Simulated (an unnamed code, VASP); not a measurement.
Two plane-wave programs on MoSe2

INCAR

```
ALGO = Normal
DIPOL = 0.5 0.5 0.500
EDIFF = 1E-6
ENCUT = 400
GGA = PE
GGA_COMPAT = False
IDIPOL = 3
ISIF = 2
ISMEAR = 0
IVDW = 12
LASPH = True
LCHARG = True
LDIPOL = True
LELF = True
LREAL = False
LVACPOTAV = True
LVHAR = True
LWAVE = False
NBANDS = 20
NELM = 120
NELMDL = -8
PREC = Accurate
SIGMA = 0.02
```

File KPOINTS:

```
k-points
0
Gamma
  9 9 1
```

POSCAR

```
MoSe2
1.0
    3.2380000000      0.0000000000      0.0000000000
   -1.6190000000      2.8041902575      0.0000000000
    0.0000000000      0.0000000000     32.6832869434
Se Mo
2 1
Direct
    0.3333333333      0.6666666667      0.4460772329
    0.3333333333      0.6666666667      0.5538999254
    0.0000000000      0.0000000000      0.4999876001
```

Input for the unnamed code:

```yaml
crystal:
  lattice:
    - [3.238, 0.0, 0.0]
    - [-1.619, 2.8041902575, 0.0]
    - [0.0, 0.0, 32.6832869434]
  atoms:
    - { symbol: Se, position: [0.3333333333, 0.6666666667, 0.4460772329] }
    - { symbol: Mo, position: [0.0, 0.0, 0.4999876001] }
    - { symbol: Se, position: [0.3333333333, 0.6666666667, 0.5538999254] }
  periodic: [true, true, false]
basis:
  ecutwfc: 420
kpoints:
  mp_grid: { grid: [9, 9, 1] }
hamiltonian:
  xc: pbe
  pseudopotentials: { kind: paw, paw: { folder: soft_1 } }
  dispersion: d3bj
scf:
  occupations: { method: gaussian, width: 0.02 }
output:
  forces: true
  stress: true
  eigenvalues: true
```

Alike in both runs: task single point; functional PBE; dispersion D3(BJ); k mesh 9 × 9 × 1; occupations gaussian, width 0.02 eV; no spin polarisation.

|  | VASP | unnamed code |
| --- | --- | --- |
| version | VASP 6.6.1 | unnamed code |
| potentials or method | VASP PAW PBE potentials, release 64 (Se, Mo_sv), cutoff 400 eV | scalar-relativistic, plane waves, PAW |
| valence electrons in the cell | 26 | 46 |

|  | VASP | unnamed code | unnamed code less VASP |
| --- | --- | --- | --- |
| gap on the k mesh at the Fermi level (eV) | 1.34 | 1.34 | -0.002 |
| least direct gap on the mesh (eV) | 1.77 | 1.76 | -0.001 |
| rms of the force components (eV/Å) | 0.487 | 0.503 | +0.0167 |

VASP's potentials hold 26 valence electrons a cell and the unnamed code's 46, so a difference there can come from the potentials and not from the codes. The unnamed code's warnings: structure snapped to symmetry.

How long it took:

|  | unnamed code | VASP |
| --- | --- | --- |
| wall time | 10 s | not given |
| run on | 2 threads | 1 core |
| processor | Arm Neoverse N1 | AMD EPYC 9R45 (Zen 5) |
| launch command | `dft run input.yaml --threads 2 --pin off --max-ram 6144MiB --backend cpu --events-out ev --progress --plain --runs-dir out` | `mpirun -np 1 vasp_std > vasp.out` |

Each run was timed once on a shared host, so it is rough. A run may also have computed things that aren't shown. The unnamed code was a development build. These times show the scale of the cost.
